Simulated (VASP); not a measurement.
# Cu (Cmcm) in VASP: a series of runs, part 2 of 2

VASP 6.6.1. Earlier steps stand in the parts before.

### 3 Single point, PBEsol (normal strain along x +0.0550, normal strain along y +0.1100)

File INCAR:

```
ALGO = Fast ; EDIFF = 1E-6
ENCUT = 520 ; GGA = PS
ISIF = 2 ; ISMEAR = 0
LASPH = T ; LCHARG = F
LREAL = F ; LWAVE = F
NBANDS = 18 ; NELM = 80
PREC = Accurate ; SIGMA = 0.15
```

File KPOINTS:

```
k-points
0
Gamma
  20 20 18
```

File POSCAR:

```
Cu
1.0
    1.2815029451     -4.3950078047      0.0000000000
    1.2815029451      4.3950078047      0.0000000000
    0.0000000000      0.0000000000      2.4675572805
Cu
2
Direct
    0.1338543804      0.8661456196      0.2500000000
    0.8661456196      0.1338543804      0.7500000000
```

Potentials or basis: VASP PAW PBE potentials, release 64 (Cu).

The run is started by

```bash
cat potpaw_PBE.64/Cu/POTCAR > POTCAR
mpirun -np 1 vasp_std > vasp.out
```

OUTCAR:

```text
EDIFF = 1E-6
   ENCUT = 520
   GGA = PS
   ISIF = 2
   ISMEAR = 0
   LASPH = T
   LREAL = F
   NELM = 80
   PREC = Accurate

 ion  position               nearest neighbor table
   1  0.134  0.866  0.250-   2 2.66   2 2.66   2 2.71   2 2.71   2 2.71   2 2.71
   2  0.866  0.134  0.750-   1 2.66   1 2.66   1 2.71   1 2.71   1 2.71   1 2.71

  LATTYP: Found a base centered orthorhombic cell.
 ALAT       =     2.5630058902
 B/A-ratio  =     3.4295729257
 C/A-ratio  =     0.9627591142

  Lattice vectors:

 A1 = (   1.2815029451,  -4.3950078047,   0.0000000000)
 A2 = (   1.2815029451,   4.3950078047,   0.0000000000)
 A3 = (   0.0000000000,   0.0000000000,   2.4675572805)

Analysis of symmetry for initial positions (statically):
=====================================================================
 Subroutine PRICEL returns:
 Original cell was already a primitive cell.

 Routine SETGRP: Setting up the symmetry group for a
 base centered orthorhombic supercell.

 Subroutine GETGRP returns: Found  8 space group operations
 (whereof  4 operations were pure point group operations)
[... 160 lines left out ...]
 Free energy of the ion-electron system (eV)
  ---------------------------------------------------
  ext. energy  EPLUGINS =         0.00000000
  ---------------------------------------------------
  free energy    TOTEN  =        -8.03615192 eV

  energy without entropy =       -8.02916914  energy(sigma->0) =       -8.03266053

 E-fermi :   5.5183     XC(G=0): -11.9497

 val. band max:        5.5108593910   @ k =  -0.3500   0.3500   0.5000
 cond. band min:       5.5215537229   @ k =  -0.4500   0.1500   0.3889
 fundamental gap:      0.0106943318
 Fermi energy:         5.5182717345

 k-point     1 :       0.0000    0.0000    0.0000
  band No.  band energies     occupation
      1      -2.6870      2.00000
      2       1.1836      2.00000
      3       1.9229      2.00000
      4       2.2404      2.00000
      5       2.8597      2.00000
      6       3.2374      2.00000
[... 481 lines left out ...]
      5       2.6267      2.00000
      6       3.2797      2.00000
[... 10 lines left out ...]
     17      24.5513      0.00000
     18      25.8422      0.00000

 [... further k-points ...]
[... 5 lines left out ...]
  --------------------------------------------------------------------------------------
  -------------------------------------------------------------------------------------
  Total       -2.7257054     -3.4727690     -1.5898490      0.0000000      0.0000000      0.0000000
  in kB     -157.1133192   -200.1750675    -91.6410279      0.0000000      0.0000000      0.0000000
  external PRESSURE =    -149.6431382 kB  Pullay stress =       0.0000000 kB

 VOLUME and BASIS-vectors are now :
 -----------------------------------------------------------------------------
  energy-cutoff  :      520.00
  volume of cell :       27.80
      direct lattice vectors                 reciprocal lattice vectors
     1.281502945 -4.395007805  0.000000000     0.390166875 -0.113765441  0.000000000
     1.281502945  4.395007805  0.000000000     0.390166875  0.113765441  0.000000000
     0.000000000  0.000000000  2.467557280     0.000000000  0.000000000  0.405259083

 POSITION                                       TOTAL-FORCE (eV/Angst)
 -----------------------------------------------------------------------------------
      1.28150      3.21843      0.61689         0.000000     -0.108607     -0.000000
      1.28150     -3.21843      1.85067         0.000000      0.108607      0.000000
 -----------------------------------------------------------------------------------
    total drift:                                0.000000     -0.000000      0.000000

  FREE ENERGIE OF THE ION-ELECTRON SYSTEM (eV)
  ---------------------------------------------------
  free  energy   TOTEN  =        -8.0361519207 eV

  energy  without entropy=       -8.0291691431  energy(sigma->0) =       -8.03266053
```

OSZICAR:

```text
N       E                     dE             d eps       ncg     rms          rms(c)
DAV:   1     0.124898403679E+03    0.12490E+03   -0.10483E+04 41866   0.207E+03
DAV:   2    -0.388905472741E+01   -0.12879E+03   -0.12202E+03 40042   0.281E+02
DAV:   3    -0.989415246625E+01   -0.60051E+01   -0.57508E+01 45720   0.845E+01
DAV:   4    -0.996100269514E+01   -0.66850E-01   -0.66801E-01 47944   0.955E+00
DAV:   5    -0.996191341409E+01   -0.91072E-03   -0.91068E-03 50014   0.947E-01    0.114E+01
RMM:   6    -0.910880762278E+01    0.85311E+00   -0.14151E+01 46286   0.661E+01    0.779E+00
RMM:   7    -0.804121434504E+01    0.10676E+01   -0.29159E+00 45638   0.318E+01    0.103E+00
RMM:   8    -0.803597485202E+01    0.52395E-02   -0.50284E-02 48357   0.306E+00    0.111E-01
RMM:   9    -0.803621136864E+01   -0.23652E-03   -0.10485E-02 48729   0.120E+00    0.504E-02
RMM:  10    -0.803619676531E+01    0.14603E-04   -0.13979E-03 49489   0.604E-01    0.811E-02
RMM:  11    -0.803614331330E+01    0.53452E-04   -0.60496E-04 49446   0.288E-01    0.337E-02
RMM:  12    -0.803614969345E+01   -0.63802E-05   -0.20499E-04 54585   0.201E-01    0.103E-02
RMM:  13    -0.803615760980E+01   -0.79163E-05   -0.55368E-05 51143   0.755E-02    0.212E-02
RMM:  14    -0.803615112832E+01    0.64815E-05   -0.32284E-05 46995   0.980E-02    0.369E-03
RMM:  15    -0.803615192067E+01   -0.79235E-06   -0.79106E-06 37740   0.251E-02
   1 F= -.80361519E+01 E0= -.80326605E+01  d E =-.698278E-02
```

stdout:

```text
POSCAR found type information on POSCAR Cu
 POSCAR found :  1 types and       2 ions
 scaLAPACK will be used
 -----------------------------------------------------------------------------
|                                                                             |
|                                                                             |
|     You enforced a specific xc type in the INCAR file but a different       |
|     I HOPE YOU KNOW WHAT YOU ARE DOING!                                     |
|                                                                             |
 -----------------------------------------------------------------------------

 LDA part: xc-table for (Slater+PW92), standard interpolation
 POSCAR, INCAR and KPOINTS ok, starting setup
 FFT: planning ... GRIDC
 FFT: planning ... GRID_SOFT
 FFT: planning ... GRID
 WAVECAR not read
 entering main loop
WARNING in EDDRMM: call to ZHEGV failed, returncode =   8  4     16
WARNING in EDDRMM: call to ZHEGV failed, returncode =   6  3     17
WARNING in EDDRMM: call to ZHEGV failed, returncode =   6  3     18
WARNING in EDDRMM: call to ZHEGV failed, returncode =   8  4     17
WARNING in EDDRMM: call to ZHEGV failed, returncode =   8  4     17
WARNING in EDDRMM: call to ZHEGV failed, returncode =   6  3     17
WARNING in EDDRMM: call to ZHEGV failed, returncode =   6  3     15
WARNING in EDDRMM: call to ZHEGV failed, returncode =   6  3     16
```

Run time: 18 min. Hardware: 1 thread of AMD EPYC 7R13, shared host; peak memory 0.54 GiB.

Results:

```
Free energy            : -8.0362 eV
Pressure               : -15.0 GPa
Largest force          : 0.109 eV/Å
Band gap on the k mesh : zero (bands 11 and 12 overlap by 5.58 eV)
```

Forces in eV/Å, atoms in the order of the input:
```
Cu   0.000 -0.109  0.000
Cu   0.000  0.109  0.000
```

Stress tensor (GPa, compression positive):
```
-15.71   0.00   0.00
  0.00 -20.02   0.00
  0.00   0.00  -9.16
```

Caveat: the cell differs from its parent crystal (normal strain along x +0.0550, normal strain along y +0.1100); the stress differs along the axes, from -20 to -9 GPa; the PAW data sets were made with another functional, which shifts forces and pressure a little.

### 4 Single point, PBEsol (normal strain along x +0.1100, normal strain along y +0.1100)

File INCAR:

```
PREC = Accurate
ENCUT = 520
EDIFF = 1E-6
ISMEAR = 0
SIGMA = 0.15
LREAL = F
LASPH = T
NELM = 80
ALGO = Fast
ISIF = 2
LWAVE = F
LCHARG = F
GGA = PS
NBANDS = 18
```

File KPOINTS:

```
Automatic mesh
0
Gamma
  20 20 18
```

File POSCAR:

```
Cu
1.0
    1.3483111555     -4.3950078047      0.0000000000
    1.3483111555      4.3950078047      0.0000000000
    0.0000000000      0.0000000000      2.4675572805
Cu
2
Direct
    0.1338543804      0.8661456196      0.2500000000
    0.8661456196      0.1338543804      0.7500000000
```

Potentials or basis: VASP PAW PBE potentials, release 64 (Cu).

The run is started by

```bash
cat potpaw_PBE.64/Cu/POTCAR > POTCAR
mpirun -np 1 vasp_std > vasp.out
```

OUTCAR:

```text
PREC = Accurate
   ENCUT = 520
   EDIFF = 1E-6
   ISMEAR = 0
   LREAL = F
   LASPH = T
   NELM = 80
   ISIF = 2
   GGA = PS

 ion  position               nearest neighbor table
   1  0.134  0.866  0.250-   2 2.66   2 2.66   2 2.74   2 2.74   2 2.74   2 2.74
   2  0.866  0.134  0.750-   1 2.66   1 2.66   1 2.74   1 2.74   1 2.74   1 2.74

  LATTYP: Found a base centered orthorhombic cell.
 ALAT       =     2.6966223110
 B/A-ratio  =     3.2596391321
 C/A-ratio  =     0.9150548338

  Lattice vectors:

 A1 = (   1.3483111555,  -4.3950078047,   0.0000000000)
 A2 = (   1.3483111555,   4.3950078047,   0.0000000000)
 A3 = (   0.0000000000,   0.0000000000,   2.4675572805)

Analysis of symmetry for initial positions (statically):
=====================================================================
 Subroutine PRICEL returns:
 Original cell was already a primitive cell.

 Routine SETGRP: Setting up the symmetry group for a
 base centered orthorhombic supercell.

 Subroutine GETGRP returns: Found  8 space group operations
 (whereof  4 operations were pure point group operations)
 out of a pool of  8 trial point group operations.

The static configuration has the point symmetry C_2h.
 The point group associated with its full space group is D_2h.

Analysis of symmetry for dynamics (positions and initial velocities):
=====================================================================
 Subroutine PRICEL returns:
 Original cell was already a primitive cell.

 Routine SETGRP: Setting up the symmetry group for a
 base centered orthorhombic supercell.

 Subroutine GETGRP returns: Found  8 space group operations
 (whereof  4 operations were pure point group operations)
 out of a pool of  8 trial point group operations.

The dynamic configuration has the point symmetry C_2h.
 The point group associated with its full space group is D_2h.

 Subroutine INISYM returns: Found  8 space group operations
[... 109 lines left out ...]
   NUPDOWN=      -1.0000    fix difference up-down
   EMIN   =  10.00;   EMAX   =-10.00  energy-range for DOS
   EFERMI =   0.00;   METHOD = LEGACY
   ISMEAR =     0;   SIGMA  =   0.15  broadening in eV -4-tet -1-fermi 0-gaus
   EFERMI_NEDOS =   21; number of points for ismear=-14 and -15
   IALGO  =     68    algorithm
   IMIX   =      4    mixing-type and parameters
     AMIX     =   0.40;   BMIX     =  1.00
     AMIX_MAG =   1.60;   BMIX_MAG =  1.00
  volume/ion in A,a.u.               =      14.62        98.68
  Fermi-wavevector in a.u.,A,eV,Ry     =   1.488904  2.813621 30.161876  2.216835
  Thomas-Fermi vector in A             =   2.601880
   LORBIT       =      0    0 simple, 1 ext, 2 COOP (PROOUT), +10 PAW based schemes
   GGA     = PS    functional components
   LHFCALC =     F    Hartree Fock is set to
   AEXX    =    0.0000 exact exchange contribution
   IVDW    =     0    specifies the selected vdW correction
   LEPSILON=     F    determine dielectric tensor
   LRPA    =     F    only Hartree local field effects (RPA)
 non-spin polarized calculation
 RMM-DIIS sequential band-by-band and
 Gauss-broadening in eV      SIGMA  =   0.15
  energy-cutoff  :      520.00
  volume of cell :       29.24
 maximum number of plane-waves:       806
 NGX is ok and might be reduce to    36

 number of electron      21.9999980 magnetization

 Free energy of the ion-electron system (eV)
  ---------------------------------------------------
  ext. energy  EPLUGINS =         0.00000000
  ---------------------------------------------------
  free energy    TOTEN  =        -7.87017557 eV

  energy without entropy =       -7.86353132  energy(sigma->0) =       -7.86685345

 E-fermi :   5.0267     XC(G=0): -11.6658

 val. band max:        5.0237767071   @ k =   0.4000   0.1500   0.1667
 cond. band min:       5.0323311357   @ k =  -0.3500   0.3500   0.3333
 fundamental gap:      0.0085544286
 Fermi energy:         5.0266894264

 k-point     1 :       0.0000    0.0000    0.0000
  band No.  band energies     occupation
      1      -2.8727      2.00000
      2       0.8822      2.00000
      3       1.6730      2.00000
      4       1.9235      2.00000
      5       2.4668      2.00000
      6       2.8493      2.00000
[... 481 lines left out ...]
      5       2.1895      2.00000
      6       2.8437      2.00000
[... 10 lines left out ...]
     17      24.0722      0.00000
     18      25.3650      0.00000

 [... further k-points ...]
[... 5 lines left out ...]
  --------------------------------------------------------------------------------------
  -------------------------------------------------------------------------------------
  Total       -3.7506465     -3.7319320     -1.7084467      0.0000000      0.0000000      0.0000000
  in kB     -205.4800670   -204.4547879    -93.5976597      0.0000000      0.0000000      0.0000000
  external PRESSURE =    -167.8441715 kB  Pullay stress =       0.0000000 kB

 VOLUME and BASIS-vectors are now :
 -----------------------------------------------------------------------------
  energy-cutoff  :      520.00
  volume of cell :       29.24
      direct lattice vectors                 reciprocal lattice vectors
     1.348311156 -4.395007805  0.000000000     0.370834283 -0.113765441  0.000000000
     1.348311156  4.395007805  0.000000000     0.370834283  0.113765441  0.000000000
     0.000000000  0.000000000  2.467557280     0.000000000  0.000000000  0.405259083

 POSITION                                       TOTAL-FORCE (eV/Angst)
 -----------------------------------------------------------------------------------
      1.34831      3.21843      0.61689         0.000000     -0.190196     -0.000000
      1.34831     -3.21843      1.85067         0.000000      0.190196      0.000000
 -----------------------------------------------------------------------------------
    total drift:                                0.000000     -0.000000      0.000000

  FREE ENERGIE OF THE ION-ELECTRON SYSTEM (eV)
  ---------------------------------------------------
  free  energy   TOTEN  =        -7.8701755693 eV

  energy  without entropy=       -7.8635313244  energy(sigma->0) =       -7.86685345
```

OSZICAR:

```text
N       E                     dE             d eps       ncg     rms          rms(c)
DAV:   1     0.126058426819E+03    0.12606E+03   -0.10448E+04 41552   0.204E+03
DAV:   2    -0.369225968889E+01   -0.12975E+03   -0.12302E+03 40072   0.280E+02
DAV:   3    -0.966584969846E+01   -0.59736E+01   -0.57046E+01 45916   0.840E+01
DAV:   4    -0.973266862917E+01   -0.66819E-01   -0.66772E-01 48200   0.952E+00
DAV:   5    -0.973358395964E+01   -0.91533E-03   -0.91529E-03 49896   0.938E-01    0.113E+01
RMM:   6    -0.903332432368E+01    0.70026E+00   -0.14712E+01 46249   0.673E+01    0.809E+00
RMM:   7    -0.787147768553E+01    0.11618E+01   -0.31548E+00 45524   0.331E+01    0.896E-01
RMM:   8    -0.786938788257E+01    0.20898E-02   -0.47741E-02 47963   0.355E+00    0.578E-02
RMM:   9    -0.787021874532E+01   -0.83086E-03   -0.11560E-02 49266   0.107E+00    0.540E-02
RMM:  10    -0.787024000727E+01   -0.21262E-04   -0.12300E-03 49509   0.574E-01    0.821E-02
RMM:  11    -0.787016660283E+01    0.73404E-04   -0.47566E-04 48878   0.288E-01    0.279E-02
RMM:  12    -0.787017480384E+01   -0.82010E-05   -0.16650E-04 56674   0.161E-01    0.974E-03
RMM:  13    -0.787018051558E+01   -0.57117E-05   -0.23710E-05 49801   0.584E-02    0.189E-02
RMM:  14    -0.787017505634E+01    0.54592E-05   -0.21052E-05 46884   0.787E-02    0.184E-03
RMM:  15    -0.787017556933E+01   -0.51299E-06   -0.48684E-06 35213   0.200E-02
   1 F= -.78701756E+01 E0= -.78668534E+01  d E =-.664424E-02
```

stdout:

```text
POSCAR found type information on POSCAR Cu
 POSCAR found :  1 types and       2 ions
 scaLAPACK will be used
 -----------------------------------------------------------------------------
|                                                                             |
|                                                                             |
|     You enforced a specific xc type in the INCAR file but a different       |
|     I HOPE YOU KNOW WHAT YOU ARE DOING!                                     |
|                                                                             |
 -----------------------------------------------------------------------------

 LDA part: xc-table for (Slater+PW92), standard interpolation
 POSCAR, INCAR and KPOINTS ok, starting setup
 FFT: planning ... GRIDC
 FFT: planning ... GRID_SOFT
 FFT: planning ... GRID
 WAVECAR not read
 entering main loop
WARNING in EDDRMM: call to ZHEGV failed, returncode =   6  3     17
WARNING in EDDRMM: call to ZHEGV failed, returncode =   8  4     17
WARNING in EDDRMM: call to ZHEGV failed, returncode =   8  4     16
WARNING in EDDRMM: call to ZHEGV failed, returncode =   8  4     17
WARNING in EDDRMM: call to ZHEGV failed, returncode =   6  3     17
WARNING in EDDRMM: call to ZHEGV failed, returncode =   8  4     17
WARNING in EDDRMM: call to ZHEGV failed, returncode =   6  3     18
WARNING in EDDRMM: call to ZHEGV failed, returncode =   6  3     17
```

It took 20 min on 1 thread of AMD EPYC 7R13, shared host; peak memory 0.56 GiB.

What came out:

* Free energy: -7.8702 eV
* Pressure: -16.8 GPa
* Largest force: 0.190 eV/Å
* Band gap on the k mesh: zero (bands 11 and 12 overlap by 5.30 eV)

Forces in eV/Å, atoms in the order of the input:
```
Cu   0.000 -0.190  0.000
Cu   0.000  0.190  0.000
```

Stress tensor (GPa, compression positive):
```
-20.55   0.00   0.00
  0.00 -20.45   0.00
  0.00   0.00  -9.36
```

Levels at points of the mesh, in eV from the Fermi level:
| k point | band 8 | band 9 | band 10 | band 11 | band 12 | band 13 | band 14 | band 15 |
| --- | --- | --- | --- | --- | --- | --- | --- | --- |
| (0.00, 0.00, 0.00) | -1.81 | -1.54 | -1.45 | -1.32 | -0.13 | 3.14 | 14.41 | 15.30 |
| (0.50, 0.00, 0.00) | -1.95 | -1.67 | -1.43 | -0.65 | 0.46 | 1.75 | 4.93 | 10.11 |
| (0.50, 0.50, 0.00) | -1.77 | -1.77 | -1.58 | -1.43 | -1.40 | 10.75 | 12.18 | 12.24 |
| (0.00, 0.00, 0.50) | -2.44 | -1.62 | -1.62 | 0.49 | 0.49 | 7.47 | 7.47 | 8.32 |
| (0.50, 0.00, 0.50) | -1.62 | -1.13 | -1.13 | 3.67 | 3.67 | 6.84 | 6.84 | 8.62 |
| (0.50, 0.50, 0.50) | -1.77 | -1.31 | -1.31 | 0.02 | 0.02 | 3.66 | 3.66 | 15.37 |

Caveat: the cell differs from its parent crystal (normal strain along x +0.1100, normal strain along y +0.1100); the stress differs along the axes, from -21 to -9 GPa; the PAW data sets were made with another functional, which shifts forces and pressure a little.

### 5 The runs side by side

```tsv
cell	further INCAR settings	gap on the mesh (eV)	pressure (GPa)	largest force (eV/Å)
a = 4.389, b = 4.389, c = 2.468 Å, angles 90.0, 90.0, 144.2°, 2 atoms	ALGO = Fast; EDIFF = 1e-07; NBANDS = 18	none	-13.8	0.24
a = 4.578, b = 4.578, c = 2.468 Å, angles 90.0, 90.0, 147.5°, 2 atoms	ALGO = Fast; EDIFF = 1e-06; NBANDS = 18	none	-15.0	0.11
a = 4.597, b = 4.597, c = 2.468 Å, angles 90.0, 90.0, 145.9°, 2 atoms	ALGO = Fast; EDIFF = 1e-06; NBANDS = 18	none	-16.8	0.19
```

Alike in all rows: task single point; level PBEsol; potentials or basis VASP PAW PBE potentials, release 64 (Cu); no spin polarisation; k mesh 20 × 20 × 18; cutoff (eV) 520; smearing gaussian 0.15 eV.

Caveats: the PAW data sets were made with another functional, which shifts forces and pressure a little; the stress differs along the axes, from -20 to -7 GPa (at least some runs); the stress differs along the axes, from -20 to -9 GPa (at least some runs); the stress differs along the axes, from -21 to -9 GPa (at least some runs).

Absolute energies hang on the potentials; compare differences alone.
